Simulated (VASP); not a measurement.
The system is AsSI, a slab with vacuum.

```xyz
3
Lattice="3.7237 0.0000 0.0000 -1.8618 3.2248 0.0000 0.0000 0.0000 30.0901" Properties=species:S:1:pos:R:3 pbc="T T T"
As    0.0000    2.1499    9.2594
S     1.8618    1.0749   10.6460
I     1.8618    1.0749    7.0946
```

Base run:

```yaml
Program: VASP 6.6.1
Functional: r2SCAN
Potentials_or_basis: VASP PAW PBE potentials, release 64 (As, S, I)
Cutoff: 440 eV
k_mesh: 12 × 12 × 1
Occupations: gaussian, width 0.01 eV
Spin: no spin polarisation
```

Its results: band gap on the k mesh 0.72 eV (least direct gap 1.42 eV); largest force 0.018 eV/Å.

Q: The run is repeated on the same cell with these changes: functional from r2SCAN to PBE; cutoff from 440 eV to 400 eV; further incar settings from ALGO = Normal; EDIFF = 1e-06; NBANDS = 16 to ALGO = Normal; EDIFF = 1e-06; NBANDS = 16; NELMDL = -8. What comes out?

A: Band gap on the k mesh 0.54 eV (least direct gap 1.30 eV); largest force 0.094 eV/Å.

Caveats: semilocal functionals underestimate gaps, and a narrow one can read as zero; spin-orbit coupling is left out, which moves the levels of the heavy elements; the PAW data sets were made with another functional, which shifts forces and pressure a little (at least some runs).

A k mesh can miss the band edges.

Wall-clock times with 3 atoms in the input: PBE single point, 6 min; r2SCAN single point, 14 min. They ran on one MPI rank of Intel Xeon (Emerald Rapids). Launch command: `mpirun -np 1 vasp_std > vasp.out`. The times give a sense of scale, and aren't a controlled comparison. The hosts were shared with other jobs, which can slow a run.
